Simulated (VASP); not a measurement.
# WS2 in VASP: single point with PBE+D3(BJ)

Aim: the single point of WS2 with PBE+D3(BJ).

Program: VASP 6.6.1. These are calculated values, not measurements. Logs are shortened: lines on timing, memory, paths and dates and some standing lists are left out, and cuts for length are marked.

## Step 1: The cell of the first run

The cell holds a slab with vacuum, 3 atoms: a = 3.160 Å, b = 3.160 Å, c = 23.804 Å, α = 90.00°, β = 90.00°, γ = 120.00°.

## Step 2: Single point, PBE+D3(BJ)

Input file INCAR:

```
ALGO = Normal
DIPOL = 0.5 0.5 0.255
EDIFF = 1E-6
ENCUT = 400
GGA = PE
GGA_COMPAT = F
IDIPOL = 3
ISIF = 2
ISMEAR = 0
IVDW = 12
LASPH = T
LCHARG = T
LDIPOL = T
LELF = T
LREAL = F
LVACPOTAV = T
LVHAR = T
LWAVE = F
NBANDS = 20
NELM = 120
NELMDL = -8
PREC = Accurate
SIGMA = 0.05
```

Input file KPOINTS:

```
k-points
0
Gamma
  9 9 1
```

Input file POSCAR:

```
WS2
1.0
    3.1595945778      0.0000000000      0.0000000000
   -1.5797972889      2.7362891701      0.0000000000
    0.0000000000      0.0000000000     23.8037625957
W S
1 2
Direct
    0.0000000000      0.0000000000      0.2552512707
    0.3333333333      0.6666666667      0.3214567977
    0.3333333333      0.6666666667      0.1890457436
```

Potentials or basis: VASP PAW PBE potentials, release 64 (W_sv, S).

Run with:

```console
> cat potpaw_PBE.64/W_sv/POTCAR potpaw_PBE.64/S/POTCAR > POTCAR
> mpirun -np 1 vasp_std > vasp.out
```

OUTCAR:

```text
EDIFF = 1E-6
   ENCUT = 400
   GGA = PE
   ISIF = 2
   ISMEAR = 0
   IVDW = 12
   LASPH = T
   LREAL = F
   NELM = 120
   NELMDL = -8
   PREC = Accurate
 IVDW          = 12

 ion  position               nearest neighbor table
   1  0.000  0.000  0.255-   2 2.41   2 2.41   2 2.41   3 2.41   3 2.41   3 2.41
   2  0.333  0.667  0.321-   1 2.41   1 2.41   1 2.41
   3  0.333  0.667  0.189-   1 2.41   1 2.41   1 2.41

  LATTYP: Found a hexagonal cell.
 ALAT       =     3.1595945778
 C/A-ratio  =     7.5338028375

  Lattice vectors:

 A1 = (   3.1595945778,   0.0000000000,   0.0000000000)
 A2 = (  -1.5797972889,   2.7362891701,   0.0000000000)
 A3 = (   0.0000000000,   0.0000000000,  23.8037625957)

Analysis of symmetry for initial positions (statically):
=====================================================================
 Subroutine PRICEL returns:
 Original cell was already a primitive cell.

 Routine SETGRP: Setting up the symmetry group for a
 hexagonal supercell.

 Subroutine GETGRP returns: Found 12 space group operations
 (whereof  6 operations were pure point group operations)
 out of a pool of 24 trial point group operations.

The static configuration has the point symmetry C_3v.
 The point group associated with its full space group is D_3h.

Analysis of symmetry for dynamics (positions and initial velocities):
=====================================================================
 Subroutine PRICEL returns:
 Original cell was already a primitive cell.

 Routine SETGRP: Setting up the symmetry group for a
 hexagonal supercell.

 Subroutine GETGRP returns: Found 12 space group operations
 (whereof  6 operations were pure point group operations)
 out of a pool of 24 trial point group operations.

The dynamic configuration has the point symmetry C_3v.
 The point group associated with its full space group is D_3h.

 Subroutine INISYM returns: Found 12 space group operations
 (whereof  6 operations are pure point group operations),
 and found     1 'primitive' translations

----------------------------------------------------------------------------------------

                                     Primitive cell

  volume of cell :     205.7970

  direct lattice vectors                    reciprocal lattice vectors
     3.159594578  0.000000000  0.000000000     0.316496302  0.182729225  0.000000000
    -1.579797289  2.736289170  0.000000000     0.000000000  0.365458450  0.000000000
     0.000000000  0.000000000 23.803762596     0.000000000  0.000000000  0.042010165

  length of vectors
     3.159594578  3.159594578 23.803762596     0.365458450  0.365458450  0.042010165

  position of ions in fractional coordinates (direct lattice)
     0.000000000  0.000000000  0.255251271
     0.333333333  0.666666667  0.321456798
     0.333333333  0.666666667  0.189045744

  ion indices of the primitive-cell ions
   primitive index   ion index
                 1           1
                 2           2
                 3           3

----------------------------------------------------------------------------------------

 KPOINTS: k-points

Automatic generation of k-mesh.
 Grid dimensions read from file:
 generate k-points for:    9    9    1

 Generating k-lattice:

  Cartesian coordinates                     Fractional coordinates (reciprocal lattice)
     0.035166256  0.020303247  0.000000000     0.111111111  0.000000000  0.000000000
     0.000000000  0.040606494  0.000000000     0.000000000  0.111111111  0.000000000
     0.000000000  0.000000000  0.042010165     0.000000000  0.000000000  1.000000000

  Length of vectors
     0.040606494  0.040606494  0.042010165

  Shift w.r.t. Gamma in fractional coordinates (k-lattice)
     0.000000000  0.000000000  0.000000000

 Subroutine IBZKPT returns following result:
 ===========================================

 Found     12 irreducible k-points:

 Following reciprocal coordinates:
            Coordinates               Weight
  0.000000  0.000000  0.000000      1.000000
  0.111111  0.000000  0.000000      6.000000
  0.222222  0.000000  0.000000      6.000000
  0.333333  0.000000  0.000000      6.000000
  0.444444  0.000000  0.000000      6.000000
  0.111111  0.111111  0.000000      6.000000
  0.222222  0.111111  0.000000     12.000000
  0.333333  0.111111  0.000000     12.000000
  0.444444  0.111111  0.000000      6.000000
  0.222222  0.222222  0.000000      6.000000
  0.333333  0.222222  0.000000     12.000000
  0.333333  0.333333  0.000000      2.000000
   k-points           NKPTS =     12   k-points in BZ     NKDIM =     12   number of bands    NBANDS=     20
   number of dos      NEDOS =    301   number of ions     NIONS =      3
   total plane-waves  NPLWV =  92160
   dimension x,y,z NGX =    24 NGY =   24 NGZ =  160
   dimension x,y,z NGXF=    48 NGYF=   48 NGZF=  320
   ions per type =               1   2
   NGX,Y,Z   is equivalent  to a cutoff of  12.63, 12.63, 11.17 a.u.
   NGXF,Y,Z  is equivalent  to a cutoff of  25.26, 25.26, 22.35 a.u.
 SYSTEM =  unknown system
   PREC   = accura    normal or accurate (medium, high low for compatibility)
   ISTART =      0    job   : 0-new  1-cont  2-samecut
   ICHARG =      2    charge: 1-file 2-atom 10-const
   ISPIN  =      1    spin polarized calculation?
   LNONCOLLINEAR =      F non collinear calculations
   LSORBIT =      F    spin-orbit coupling
   LASPH  =      T    aspherical Exc in radial PAW
   ENCUT  =  400.0 eV  29.40 Ry    5.42 a.u.   5.15  5.15 38.82*2*pi/ulx,y,z
   NELM   =    120;   NELMIN=  2; NELMDL= -8     # of ELM steps
   EDIFF  = 0.1E-05   stopping-criterion for ELM
   LREAL  =      F    real-space projection
   EDIFFG = 0.1E-04   stopping-criterion for IOM
   NSW    =      0    number of steps for IOM
   IBRION =     -1    ionic relax: 0-MD 1-quasi-New 2-CG
   NFREE  =      0    steps in history (QN), initial steepest desc. (CG)
   ISIF   =      2    stress and relaxation
   ISYM   =      2    0-nonsym 1-usesym 2-fastsym
   POTIM  = 0.5000    time-step for ionic-motion
   TEBEG  =    0.0;   TEEND  =   0.0 temperature during run
   PSTRESS=    0.0 pullay stress
   NELECT =      26.0000    total number of electrons
   NUPDOWN=      -1.0000    fix difference up-down
   EMIN   =  10.00;   EMAX   =-10.00  energy-range for DOS
   EFERMI =   0.00;   METHOD = LEGACY
   ISMEAR =     0;   SIGMA  =   0.05  broadening in eV -4-tet -1-fermi 0-gaus
   EFERMI_NEDOS =   21; number of points for ismear=-14 and -15
   IALGO  =     38    algorithm
   IMIX   =      4    mixing-type and parameters
     AMIX     =   0.40;   BMIX     =  1.00
     AMIX_MAG =   1.60;   BMIX_MAG =  1.00
  volume/ion in A,a.u.               =      68.60       462.93
  Fermi-wavevector in a.u.,A,eV,Ry     =   0.821460  1.552334  9.181159  0.674796
  Thomas-Fermi vector in A             =   1.932623
   LORBIT       =      0    0 simple, 1 ext, 2 COOP (PROOUT), +10 PAW based schemes
   GGA     = PE    functional components
   LHFCALC =     F    Hartree Fock is set to
   AEXX    =    0.0000 exact exchange contribution
   IVDW    =    12    specifies the selected vdW correction
   LEPSILON=     F    determine dielectric tensor
   LRPA    =     F    only Hartree local field effects (RPA)
 non-spin polarized calculation
 Gauss-broadening in eV      SIGMA  =   0.05
  energy-cutoff  :      400.00
  volume of cell :      205.80
 maximum number of plane-waves:      3765
 NGX is ok and might be reduce to    24
   NGX = 11   NGY = 11   NGZ = 77

 dipolmoment           0.000000      0.000000     -0.000001 electrons x Angstroem

 number of electron      25.9999998 magnetization

 dipolmoment           0.000000      0.000000      0.000002 electrons x Angstroem

 Free energy of the ion-electron system (eV)
  ---------------------------------------------------
  ext. energy  EPLUGINS =         0.00000000
  ---------------------------------------------------
  free energy    TOTEN  =       -23.66487370 eV

  energy without entropy =      -23.66487370  energy(sigma->0) =      -23.66487370

 E-fermi :  -2.0196     XC(G=0):  -3.2866

 val. band max:       -2.4201663564   @ k =   0.3333   0.3333   0.0000
 cond. band min:      -0.4978327401   @ k =   0.3333   0.3333   0.0000
 fundamental gap:      1.9223336163
 Fermi energy:        -2.0196140089

 k-point     1 :       0.0000    0.0000    0.0000
  band No.  band energies     occupation
      1     -76.4284      2.00000
      2     -40.6790      2.00000
      3     -40.5051      2.00000
      4     -40.5051      2.00000
      5     -17.2435      2.00000
      6     -15.6191      2.00000
[... 12 lines left out ...]
     19       2.8788      0.00000
     20       3.1862      0.00000

 k-point     2 :       0.1111    0.0000    0.0000
  band No.  band energies     occupation
      1     -76.4262      2.00000
      2     -40.6713      2.00000
      3     -40.5478      2.00000
      4     -40.5150      2.00000
      5     -17.0368      2.00000
      6     -15.5414      2.00000
[... 12 lines left out ...]
     19       3.1272      0.00000
     20       3.6362      0.00000

 k-point     3 :       0.2222    0.0000    0.0000
  band No.  band energies     occupation
      1     -76.4208      2.00000
      2     -40.6548      2.00000
      3     -40.6518      2.00000
      4     -40.5401      2.00000
      5     -16.4727      2.00000
      6     -15.3307      2.00000
[... 12 lines left out ...]
     19       3.8287      0.00000
     20       4.3864      0.00000

 k-point     4 :       0.3333    0.0000    0.0000
  band No.  band energies     occupation
      1     -76.4145      2.00000
      2     -40.7740      2.00000
      3     -40.6295      2.00000
      4     -40.5684      2.00000
      5     -15.7279      2.00000
      6     -15.0607      2.00000
[... 153 lines left out ...]
 k-point    11 :       0.3333    0.2222    0.0000
  band No.  band energies     occupation
      1     -76.4087      2.00000
      2     -40.8081      2.00000
      3     -40.6734      2.00000
      4     -40.6085      2.00000
      5     -14.8908      2.00000
      6     -14.7331      2.00000
[... 12 lines left out ...]
     19       5.6549      0.00000
     20       6.5319      0.00000

 k-point    12 :       0.3333    0.3333    0.0000
  band No.  band energies     occupation
      1     -76.4076      2.00000
      2     -40.7710      2.00000
      3     -40.7367      2.00000
      4     -40.6046      2.00000
      5     -14.7227      2.00000
      6     -14.6569      2.00000
[... 12 lines left out ...]
     19       4.7372      0.00000
     20       6.9156      0.00000

------------------------ aborting loop because EDIFF is reached ----------------------------------------

 Edisp (eV)   -0.93015

 E8    (eV) :    -0.4184

  FORCE on cell =-STRESS in cart. coord.  units (eV):
  Direction    XX          YY          ZZ          XY          YZ          ZX
  --------------------------------------------------------------------------------------
  -------------------------------------------------------------------------------------
  Total      -0.01274    -0.01274    -0.01061     0.00000     0.00000    -0.00000
  in kB      -0.09919    -0.09919    -0.08261     0.00000     0.00000    -0.00000
  external pressure =       -0.09 kB  Pullay stress =        0.00 kB

 VOLUME and BASIS-vectors are now :
 -----------------------------------------------------------------------------
  energy-cutoff  :      400.00
  volume of cell :      205.80
      direct lattice vectors                 reciprocal lattice vectors
     3.159594578  0.000000000  0.000000000     0.316496302  0.182729225  0.000000000
    -1.579797289  2.736289170  0.000000000     0.000000000  0.365458450  0.000000000
     0.000000000  0.000000000 23.803762596     0.000000000  0.000000000  0.042010165

 POSITION                                       TOTAL-FORCE (eV/Angst)
 -----------------------------------------------------------------------------------
      0.00000      0.00000      6.07594         0.000000     -0.000000     -0.000000
     -0.00000      1.82419      7.65188        -0.000000      0.000000      0.005844
     -0.00000      1.82419      4.50000        -0.000000      0.000000     -0.005844
 -----------------------------------------------------------------------------------
    total drift:                                0.000000     -0.000000     -0.000031

  FREE ENERGIE OF THE ION-ELECTRON SYSTEM (eV)
  ---------------------------------------------------
  free  energy   TOTEN  =       -24.5950232755 eV

  energy  without entropy=      -24.5950232755  energy(sigma->0) =      -24.59502328

 vacuum level on the upper side and lower side of the slab         3.233         3.233
```

Wall time 67 s (1 thread of AMD EPYC 7R43 (Zen 3), shared host); peak memory 0.26 GiB.

Results:

```
Free energy                : -24.5950 eV
Largest force              : 0.006 eV/Å
Band gap on the k mesh     : 1.92 eV, direct
Dispersion energy per atom : -0.310 eV
```

Forces on the atoms (eV/Å):
```
W    0.000  0.000  0.000
S    0.000  0.000  0.006
S    0.000  0.000 -0.006
```

Levels at points of the mesh, in eV from the valence-band top:
```tsv
k point	band 9	band 10	band 11	band 12	band 13	band 14	band 15	band 16	band 17	band 18
(0.00, 0.00, 0.00)	-2.81	-2.21	-1.57	-1.57	-0.14	2.94	2.94	3.07	3.07	5.01
```

Caveat: spin-orbit coupling is left out, which moves the levels of the heavy elements.
